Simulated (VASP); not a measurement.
Write the native input for VASP 6.6.1 that does the following.

- Task: single point
- Functional: r2SCAN
- Potentials or basis: VASP PAW PBE potentials, release 64 (Fe, F, Rb_sv, K_sv)
- Cutoff: 520 eV
- k mesh: 4 × 3 × 1, shifted
- Occupations: fermi-dirac, width 0.1 eV
- Spin: no spin polarisation
- Dipole correction: no
- Further INCAR settings: ALGO = Normal; EDIFF = 1e-06

Slab: KRb2FeF6, a slab with vacuum.

```xyz
10
Lattice="6.2348 0.0000 0.0000 2.9996 5.5637 0.0000 0.0000 0.0000 13.8544" Properties=species:S:1:pos:R:3 pbc="T T T"
Fe    1.8840    1.0945    3.1991
F     3.2533    1.9169    2.1459
F     1.7840    2.6518    4.3200
F     0.5229    0.2700    4.3269
F     4.9011    5.0986    2.0850
F     3.2192    0.2614    4.3398
F     6.7521    1.9017    2.1586
Rb    4.8719    2.8804    4.5278
Rb    8.0526    4.7991    1.9392
K     4.9989    2.9770    0.6501
```

The input as run:

POSCAR

```
KRb2FeF6
1.0
    6.2347760000      0.0000000000      0.0000000000
    2.9996400000      5.5637000000      0.0000000000
    0.0000000000      0.0000000000     13.8543860000
Fe F Rb K
1 6 2 1
Direct
    0.2075250000      0.1967210000      0.2309090000
    0.3560410000      0.3445320000      0.1548890000
    0.0568230000      0.4766340000      0.3118140000
    0.0605190000      0.0485310000      0.3123140000
    0.3451900000      0.9164060000      0.1504910000
    0.4937210000      0.0469820000      0.3132420000
    0.9185260000      0.3418060000      0.1558030000
    0.5323180000      0.5177220000      0.3268110000
    0.8765580000      0.8625760000      0.1399710000
    0.5443400000      0.5350700000      0.0469270000
```

INCAR.step1

```
ALGO = Normal ; EDIFF = 1E-4
ENCUT = 520 ; GGA = PE
ISMEAR = 0 ; LASPH = True
LCHARG = False ; LMAXMIX = 4
LREAL = False ; LWAVE = True
NELM = 100 ; PREC = Accurate
SIGMA = 0.1
```

INCAR.step2

```
ALGO = Normal ; EDIFF = 1E-6
ENCUT = 520 ; ISIF = 2
ISMEAR = -1 ; ISTART = 1
LASPH = True ; LCHARG = False
LMAXMIX = 4 ; LMIXTAU = True
LORBIT = 11 ; LREAL = False
LWAVE = False ; METAGGA = R2SCAN
NELM = 100 ; PREC = Accurate
SIGMA = 0.1
```

KPOINTS

```
Automatic mesh
0
Gamma
  4 3 1
  0.5 0.5 0
```

Potentials or basis: VASP PAW PBE potentials, release 64 (Fe, F, Rb_sv, K_sv).

Run with:

```sh
$ cat potpaw_PBE.64/Fe/POTCAR potpaw_PBE.64/F/POTCAR potpaw_PBE.64/Rb_sv/POTCAR potpaw_PBE.64/K_sv/POTCAR > POTCAR
$ cp INCAR.step1 INCAR
$ mpirun -np 1 vasp_std > vasp.out
$ cp INCAR.step2 INCAR
$ mpirun -np 1 vasp_std > vasp.out
```

It gave:

- Largest force: 3.028 eV/Å
- Valence electrons inside the program's atomic spheres: Fe 6.91; F 6.11, 6.08, 6.07; Rb 7.35; K 7.66

Caveat: the k points lie up to 0.38 Å⁻¹ apart; the PAW data sets were made with another functional, which shifts forces and pressure a little; an odd number of electrons without spin polarisation forces a metal; a magnetic or distorted state may lie lower; the run has no spin polarisation.

It took 11 min on 1 thread of Intel(R) Xeon(R) Platinum 8488C (Sapphire Rapids), with other jobs on the host, peak memory 0.67 GiB.
